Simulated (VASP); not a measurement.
ZnH8Cl2O4, 15 atoms in the cell. The cell holds a disordered packing, 15 atoms: a = 5.511 Å, b = 5.511 Å, c = 5.511 Å, α = 90.00°, β = 90.00°, γ = 90.00°. 

```yaml
Program: VASP 6.6.1
Task: single point
Functional: PBE
Potentials_or_basis: VASP PAW PBE potentials, release 64 (O, H, Zn, Cl)
Cutoff: 520 eV
k_mesh: 1 × 1 × 1
Occupations: fermi-dirac, width 0.02 eV
Spin: no spin polarisation
Dipole_correction: no
Further_INCAR_settings: ALGO = Normal; EDIFF = 1e-06; NBANDS = 42
```

Potentials or basis: VASP PAW PBE potentials, release 64 (O, H, Zn, Cl).

Run with:

```console
$ cat potpaw_PBE.64/O/POTCAR potpaw_PBE.64/H/POTCAR potpaw_PBE.64/Zn/POTCAR potpaw_PBE.64/Cl/POTCAR > POTCAR
$ mpirun -np 1 vasp_gam > vasp.out
```

Hardware: 1 thread of Intel Xeon 8481C, on a shared host.

How long does it take, and how much memory?

It took 18 s on 1 thread of Intel Xeon 8481C, with other jobs on the host, peak memory 0.24 GiB. Counts: scf iterations 15, k points 1.
